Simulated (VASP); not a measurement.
# Si (a cell with a defect) in VASP: a series of runs, part 2 of 2

VASP 6.6.1.

## (3) Single point, PBE

Input file INCAR:

```
PREC = Accurate
ENCUT = 400
EDIFF = 1E-6
ISMEAR = -1
SIGMA = 0.02
LREAL = False
LASPH = True
NELM = 120
ALGO = Normal
ISIF = 2
LWAVE = False
LCHARG = False
GGA = PE
NBANDS = 48
NELECT = 61.0
GGA_COMPAT = False
```

Input file KPOINTS:

```
Automatic mesh
0
Gamma
  2 2 2
```

Input file POSCAR:

```
Si
1.0
    0.0000000000      5.4300000000      5.4300000000
    5.4300000000      0.0000000000      5.4300000000
    5.4300000000      5.4300000000      0.0000000000
Si
17
Direct
    0.0025874770     -0.0160128913     -0.0363075506
    0.1250552486      0.1277992634      0.0805616943
   -0.0163443831      0.0721454880      0.5060497238
    0.1671731123      0.1763075506      0.5821270718
   -0.0676887661      0.4903591160      0.0033057090
    0.0950092081      0.6362799263      0.0336095764
   -0.0108931860      0.5394935543      0.4747421731
    0.0867311234      0.6883149171      0.6431583794
    0.4757734807      0.0484990792      0.0271915285
    0.6189686924      0.1495764273      0.1488397790
    0.5237200737     -0.0382320442      0.5290239411
    0.5759484346      0.1882136280      0.6415469613
    0.4458195212      0.5318600368      0.0320810313
    0.5634898711      0.6945764273      0.1222928177
    0.4511418048      0.5702394107      0.4688029466
    0.6184254144      0.5757366483      0.6585174954
    0.8718139963      0.9383885820      0.3482596685
```

Potentials or basis: VASP PAW PBE potentials, release 64 (Si).

Started as:

```console
$ cat potpaw_PBE.64/Si/POTCAR > POTCAR
$ mpirun -np 1 vasp_std > vasp.out
```

It took 64 s on 1 thread of AMD EPYC 9R45 (Zen 5), shared host; peak memory 0.31 GiB.

Results (log left out):

| Property | Result |
| --- | --- |
| Free energy | -128.2187 eV |
| Largest force | 2.143 eV/Å |

Forces in eV/Å, atoms in the order of the input:
```
Si   0.722 -1.260  1.234
Si   0.345 -0.099 -0.249
Si  -0.220 -0.732 -0.839
Si   0.280  0.248 -0.216
Si  -0.085 -1.142 -1.191
Si   0.445  1.928  0.551
Si   0.445 -0.350  0.017
Si  -0.058 -0.440  0.015
Si  -0.461 -0.560  0.782
Si   0.041 -1.010  0.632
Si   0.786  0.154 -0.939
Si  -0.298  0.577  0.295
Si  -0.599  0.303 -0.266
Si  -1.910 -0.355  0.370
Si   0.803  1.649 -1.110
Si   0.129 -0.216  0.327
Si  -0.363  1.307  0.588
```

Levels at points of the mesh, in eV from the Fermi level:
| k point | band 27 | band 28 | band 29 | band 30 | band 31 | band 32 | band 33 | band 34 | band 35 | band 36 |
| --- | --- | --- | --- | --- | --- | --- | --- | --- | --- | --- |
| (0.00, 0.00, 0.00) | -0.33 | -0.16 | 0.02 | 0.14 | 0.39 | 0.72 | 0.92 | 1.24 | 1.28 | 1.41 |
| (0.50, 0.00, 0.00) | -1.13 | -0.73 | -0.59 | -0.15 | 0.21 | 0.45 | 0.88 | 1.06 | 1.24 | 1.98 |
| (0.00, 0.50, 0.00) | -0.91 | -0.80 | -0.57 | -0.09 | -0.08 | 0.42 | 0.72 | 1.06 | 1.58 | 2.06 |
| (0.00, 0.00, 0.50) | -1.13 | -0.81 | -0.39 | -0.38 | -0.02 | 0.25 | 0.85 | 1.21 | 1.66 | 1.92 |
| (0.50, 0.50, 0.50) | -1.14 | -0.86 | -0.34 | -0.07 | 0.14 | 0.19 | 0.83 | 1.33 | 1.60 | 1.81 |
| (0.50, 0.50, 0.00) | -0.99 | -0.94 | -0.57 | -0.23 | -0.18 | 0.08 | 0.38 | 1.50 | 1.84 | 2.06 |
| (0.00, 0.50, 0.50) | -0.92 | -0.84 | -0.70 | -0.39 | -0.26 | -0.09 | 0.90 | 1.35 | 1.95 | 2.32 |
| (0.50, 0.00, 0.50) | -1.08 | -0.89 | -0.63 | -0.39 | -0.22 | 0.05 | 0.70 | 1.51 | 1.93 | 2.31 |

Caveat: the k points lie up to 0.50 Å⁻¹ apart, too coarse for converged energies and pressures of a metal; the cell carries a net charge on a neutralising background, which shifts energy and pressure; the cell is charged against a uniform background, so pressure and absolute levels hang on convention.

## (4) Single point, PBE

Input file INCAR:

```
SYSTEM = Si
PREC = Accurate
ENCUT = 400
EDIFF = 1E-6
ISMEAR = -1
SIGMA = 0.02
LREAL = .FALSE.
LASPH = .TRUE.
NELM = 120
ALGO = Normal
ISIF = 2
LWAVE = .FALSE.
LCHARG = .FALSE.
GGA = PE
NBANDS = 48
NELECT = 61.0
GGA_COMPAT = .FALSE.
```

Input file KPOINTS:

```
Automatic mesh
0
G
  2 2 2
  0 0 0
```

Input file POSCAR:

```
Si
1.0
    0.0000000000      5.4300000000      5.4300000000
    5.4300000000      0.0000000000      5.4300000000
    5.4300000000      5.4300000000      0.0000000000
Si
17
Direct
   -0.0339779006      0.0351381215     -0.0388766114
    0.1151841621      0.1357182320      0.0774677716
   -0.0306169429      0.1140791897      0.4945395948
    0.2006077348      0.1561141805      0.5750460405
   -0.1186832413      0.4725690608     -0.0027716390
    0.1168876611      0.6219152855     -0.0022099448
    0.0057366483      0.5126611418      0.4927900552
    0.0761049724      0.7031031308      0.6340976059
    0.4636832413      0.0689318600      0.0391528545
    0.6145119705      0.1655432781      0.1523572744
    0.5327716390     -0.0363627993      0.5430662983
    0.5732872928      0.1961418048      0.6359023941
    0.4398618785      0.5108747698      0.0609116022
    0.5686464088      0.7106353591      0.0760865562
    0.4665930018      0.5589686924      0.4548066298
    0.6287108656      0.5458195212      0.6944567219
    0.9074033149      0.9017127072      0.3769797422
```

Started as:

```console
$ cat potpaw_PBE.64/Si/POTCAR > POTCAR
$ mpirun -np 1 vasp_std > vasp.out
```

Run time: 67 s. Hardware: 1 thread of AMD EPYC 9R45 (Zen 5), shared host; peak memory 0.31 GiB.

The run converged. Its results:

| Quantity | Value |
| --- | --- |
| Free energy | -126.6893 eV |
| Largest force | 2.483 eV/Å |

Forces on the atoms (eV/Å):
```
Si  -2.224  0.230 -0.286
Si   0.624  1.192  0.272
Si  -0.431 -0.640 -1.048
Si   0.954 -1.126 -1.268
Si  -0.970  0.637  1.871
Si   1.045 -0.515  0.285
Si   0.879 -0.108  0.027
Si  -0.188  1.517  0.155
Si  -1.370 -1.176 -0.155
Si  -0.253  0.934 -0.777
Si  -1.603  1.887 -0.183
Si   0.254  1.373  0.448
Si   0.677 -1.631 -0.368
Si   2.035 -0.559  0.076
Si   1.137  0.110 -0.192
Si  -0.386 -1.098  0.882
Si  -0.179 -1.029  0.261
```

Levels at points of the mesh, in eV from the Fermi level:
```csv
k point,band 27,band 28,band 29,band 30,band 31,band 32,band 33,band 34,band 35,band 36
"(0.00, 0.00, 0.00)",-0.37,-0.22,-0.03,0.06,0.36,0.48,0.65,0.83,1.03,1.11
"(0.50, 0.00, 0.00)",-0.91,-0.63,-0.53,-0.24,0.21,0.32,0.74,1.02,1.42,1.71
"(0.00, 0.50, 0.00)",-0.92,-0.49,-0.39,-0.32,-0.12,0.40,0.73,0.85,1.28,1.43
"(0.00, 0.00, 0.50)",-1.08,-0.91,-0.68,-0.32,-0.08,0.20,0.51,1.06,1.28,1.37
"(0.50, 0.50, 0.50)",-0.90,-0.64,-0.41,-0.06,-0.01,0.26,1.08,1.12,1.16,1.60
"(0.50, 0.50, 0.00)",-1.09,-0.81,-0.62,-0.37,-0.07,0.35,0.57,1.32,1.44,2.12
"(0.00, 0.50, 0.50)",-1.07,-0.84,-0.71,-0.46,-0.10,0.21,0.59,1.27,1.54,1.71
"(0.50, 0.00, 0.50)",-1.10,-0.96,-0.57,-0.34,-0.01,0.27,0.47,1.39,1.77,1.89
```

Caveat: the k points lie up to 0.50 Å⁻¹ apart, too coarse for converged energies and pressures of a metal; the cell carries a net charge on a neutralising background, which shifts energy and pressure; the cell is charged against a uniform background, so pressure and absolute levels hang on convention.

## (5) Molecular dynamics, PBE

Input file INCAR:

```
PREC = Normal
ENCUT = 350
EDIFF = 1E-5
ISMEAR = -1
SIGMA = 0.02
LREAL = F
LASPH = T
NELM = 120
ALGO = Normal
ISIF = 2
LWAVE = F
LCHARG = T
GGA = PE
NELECT = 61.0
IBRION = 0
NSW = 25
POTIM = 3.0
TEBEG = 1680.0
TEEND = 1680.0
ISYM = 0
NELMIN = 4
RANDOM_SEED = 697594 0 0
MDALGO = 2
SMASS = 0
GGA_COMPAT = F
MAXMIX = 40
```

Input file KPOINTS:

```
Automatic mesh
0
Gamma
  2 2 2
```

Input file POSCAR:

```
Si
1.0
    0.0000000000      5.4300000000      5.4300000000
    5.4300000000      0.0000000000      5.4300000000
    5.4300000000      5.4300000000      0.0000000000
Si
17
Direct
    0.0154854800      0.0212921600     -0.0601365900
    0.1266590700      0.1459404700      0.1053670100
   -0.0158989700      0.0341276800      0.5101561500
    0.0966668700      0.2262645600      0.5658281400
   -0.0452521900      0.5053381500      0.0282209700
    0.1340031100      0.6049773900      0.1428509000
   -0.0523261600      0.5911483900      0.4948177700
    0.0627644700      0.6511536000      0.6565507400
    0.5148123100     -0.0086027500     -0.0072667600
    0.6141756700      0.1665810900      0.0863310700
    0.4392137100      0.0296449000      0.5412213400
    0.6248448100      0.1614582000      0.5991653500
    0.5032267100      0.5312501200     -0.0231069100
    0.6002861700      0.6060398100      0.1649534900
    0.4416050800      0.5064181600      0.5283000600
    0.6055370700      0.6293971700      0.6283932600
    0.8609338000      0.9711310500      0.3021610700
```

Potentials or basis: VASP PAW PBE potentials, release 64 (Si).

Started as:

```console
$ cat potpaw_PBE.64/Si/POTCAR > POTCAR
$ mpirun -np 1 vasp_std > vasp.out
```

OUTCAR:

```text
PREC = Normal
   ENCUT = 350
   EDIFF = 1E-5
   ISMEAR = -1
   LREAL = F
   LASPH = T
   NELM = 120
   ISIF = 2
   GGA = PE
   NELECT = 61.0
   IBRION = 0
   NSW = 25
   POTIM = 3.0
   TEBEG = 1680.0
   ISYM = 0
   NELMIN = 4

 ion  position               nearest neighbor table
   1  0.015  0.021  0.940-  17 2.32   4 2.41  10 2.52   2 2.53   6 2.65
   2  0.127  0.146  0.105-   5 2.28  17 2.42   9 2.44   1 2.53   3 2.54
   3  0.984  0.034  0.510-  12 2.26   4 2.32   8 2.42  17 2.53   2 2.54
   4  0.097  0.226  0.566-  11 2.25   7 2.31   3 2.32   1 2.41   6 3.09
   5  0.955  0.505  0.028-  14 2.23   2 2.28   8 2.34   6 2.49
   6  0.134  0.605  0.143-   7 2.32  13 2.34   5 2.49   1 2.65  17 2.96   4 3.09
   7  0.948  0.591  0.495-   8 2.15  16 2.21   4 2.31   6 2.32  17 2.42
   8  0.063  0.651  0.657-   7 2.15   5 2.34  15 2.38   3 2.42  17 3.09
   9  0.515  0.991  0.993-  10 2.33  14 2.44   2 2.44  12 2.48
  10  0.614  0.167  0.086-  13 2.29   9 2.33   1 2.52  17 2.53  11 2.86
  11  0.439  0.030  0.541-   4 2.25  12 2.40  16 2.53  17 2.74  10 2.86
  12  0.625  0.161  0.599-  15 2.21   3 2.26  11 2.40   9 2.48  17 2.68
  13  0.503  0.531  0.977-  16 2.20  10 2.29  14 2.30   6 2.34
  14  0.600  0.606  0.165-   5 2.23  15 2.29  13 2.30   9 2.44
  15  0.442  0.506  0.528-  12 2.21  14 2.29   8 2.38  16 2.44
  16  0.606  0.629  0.628-  13 2.20   7 2.21  15 2.44  11 2.53
  17  0.861  0.971  0.302-   1 2.32   7 2.42   2 2.42  10 2.53   3 2.53  12 2.68  11 2.74   6 2.96
                             8 3.09

IMPORTANT INFORMATION: All symmetrisations will be switched off!
NOSYMM: (Re-)initialisation of all symmetry stuff for point group C_1.

----------------------------------------------------------------------------------------

                                     Primitive cell

  volume of cell :     320.2060

  direct lattice vectors                    reciprocal lattice vectors
     0.000000000  5.430000000  5.430000000    -0.092081031  0.092081031  0.092081031
     5.430000000  0.000000000  5.430000000     0.092081031 -0.092081031  0.092081031
     5.430000000  5.430000000  0.000000000     0.092081031  0.092081031 -0.092081031

  length of vectors
     7.679179644  7.679179644  7.679179644     0.159489025  0.159489025  0.159489025

[... 129 lines left out ...]
   NGX = 23   NGY = 23   NGZ = 23

--------------------------------------- Ionic step        1  -------------------------------------------

 number of electron      61.0000001 magnetization

 Free energy of the ion-electron system (eV)
  ---------------------------------------------------
  ext. energy  EPLUGINS =         0.00000000
  ---------------------------------------------------
  free energy    TOTEN  =      -128.03547131 eV

  energy without entropy =     -128.02186753  energy(sigma->0) =     -128.02866942

------------------------ aborting loop because EDIFF is reached ----------------------------------------

  FORCE on cell =-STRESS in cart. coord.  units (eV):
  Direction    XX          YY          ZZ          XY          YZ          ZX
  --------------------------------------------------------------------------------------
  -------------------------------------------------------------------------------------
  Total      -57.6876690    -58.8027638    -61.3151848      0.7294994      2.9070678     -4.0432239
  in kB     -288.6450329   -294.2245023   -306.7956089      3.6501105     14.5457545    -20.2306058
  external PRESSURE =    -296.5550480 kB  Pullay stress =       0.0000000 kB
[... 160 lines left out ...]
  ENERGY OF THE ELECTRON-ION-THERMOSTAT SYSTEM (eV)
  ---------------------------------------------------
% ion-electron   TOTEN  =      -127.547744  see above
  kinetic energy EKIN   =         3.004097
  kin. lattice  EKIN_LAT=         0.000000  (temperature 1452.54 K)
  nose potential ES     =        -0.007118
  nose kinetic   EPS    =         0.000615
  ---------------------------------------------------
  total energy   ETOTAL =      -124.550149 eV

[... ionic steps 4 to 22 ...]

--------------------------------------- Ionic step       23  -------------------------------------------

 number of electron      60.9999992 magnetization

------------------------ aborting loop because EDIFF is reached ----------------------------------------
[... 117 lines left out ...]
--------------------------------------- Ionic step       25  -------------------------------------------

 number of electron      60.9999995 magnetization

 Free energy of the ion-electron system (eV)
  ---------------------------------------------------
  ext. energy  EPLUGINS =         0.00000000
  ---------------------------------------------------
  free energy    TOTEN  =      -126.77166459 eV

  energy without entropy =     -126.76214040  energy(sigma->0) =     -126.76690249

 E-fermi :   5.7087     XC(G=0):  -9.3748

 val. band max:        5.6883761007   @ k =   0.5000   0.0000   0.0000
 cond. band min:       5.7330110690   @ k =   0.0000   0.0000   0.5000
 fundamental gap:      0.0446349683
 Fermi energy:         5.7087390740

 k-point     1 :       0.0000    0.0000    0.0000
  band No.  band energies     occupation
      1      -6.0298      2.00000
      2      -3.9346      2.00000
      3      -3.5055      2.00000
      4      -3.1554      2.00000
      5      -3.1275      2.00000
      6      -2.7185      2.00000
[... 375 lines left out ...]
  ENERGY OF THE ELECTRON-ION-THERMOSTAT SYSTEM (eV)
  ---------------------------------------------------
% ion-electron   TOTEN  =      -126.771665  see above
  kinetic energy EKIN   =         4.393040
  kin. lattice  EKIN_LAT=         0.000000  (temperature 2124.12 K)
  nose potential ES     =        -2.188043
  nose kinetic   EPS    =         0.000056
  ---------------------------------------------------
  total energy   ETOTAL =      -124.566612 eV
```

OSZICAR:

```text
N       E                     dE             d eps       ncg     rms          rms(c)
DAV:   1     0.674897288003E+02    0.67490E+02   -0.18161E+04   624   0.922E+02
DAV:   2    -0.116295463713E+03   -0.18379E+03   -0.17562E+03   764   0.156E+02
DAV:   3    -0.126849580170E+03   -0.10554E+02   -0.10168E+02   792   0.352E+01
[... 169 lines left out ...]
       N       E                     dE             d eps       ncg     rms          rms(c)
DAV:   1    -0.126768957677E+03    0.13042E+00   -0.21087E-01   986   0.333E+00    0.289E-01
DAV:   2    -0.126771628480E+03   -0.26708E-02   -0.28940E-02   701   0.777E-01    0.624E-02
DAV:   3    -0.126771668045E+03   -0.39565E-04   -0.62494E-04   801   0.107E-01    0.500E-02
DAV:   4    -0.126771664594E+03    0.34515E-05   -0.29755E-05   568   0.237E-02
     25 T=  2124. E= -.12456661E+03 F= -.12677166E+03 E0= -.12676690E+03  EK= 0.43930E+01 SP= -.22E+01 SK= 0.56E-04
```

It took 5.1 min on 1 thread of AMD EPYC 9R45 (Zen 5), shared host; peak memory 0.24 GiB.

Step by step:
```tsv
step	potential energy change (eV)	largest force (eV/Å)	pressure (GPa)	volume (Å³)	temperature (K)
1	0.0000	3.2198	-29.66	320.21	1658
2	0.2387	3.6600	-29.46	320.21	1568
3	0.4877	3.7294	-29.24	320.21	1453
4	0.6744	3.3934	-29.10	320.21	1369
5	0.7909	2.9743	-29.08	320.21	1324
6	0.8739	2.8273	-29.13	320.21	1302
7	0.9558	3.3878	-29.22	320.21	1288
8	1.0358	4.3662	-29.32	320.21	1283
9	1.0782	4.9999	-29.45	320.21	1304
10	1.0480	4.9874	-29.68	320.21	1367
11	0.9512	4.3637	-29.95	320.21	1470
12	0.8475	3.3539	-30.21	320.21	1585
13	0.7954	3.3866	-30.42	320.21	1683
14	0.8095	3.3002	-30.55	320.21	1753
15	0.8767	3.1506	-30.59	320.21	1798
16	0.9820	3.7509	-30.58	320.21	1823
17	1.1091	3.9915	-30.56	320.21	1833
18	1.2463	3.7717	-30.55	320.21	1835
19	1.3726	3.8682	-30.59	320.21	1838
20	1.4413	4.3345	-30.72	320.21	1865
21	1.4061	4.7393	-30.98	320.21	1936
22	1.2806	4.6678	-31.32	320.21	2043
23	1.1548	4.0108	-31.66	320.21	2140
24	1.1361	2.9981	-31.88	320.21	2174
25	1.2638	2.8385	-31.94	320.21	2124
```

Caveat: the k points lie up to 0.50 Å⁻¹ apart; the cell carries a net charge on a neutralising background, which shifts energy and pressure; the cell is charged against a uniform background, so pressure and absolute levels hang on convention.
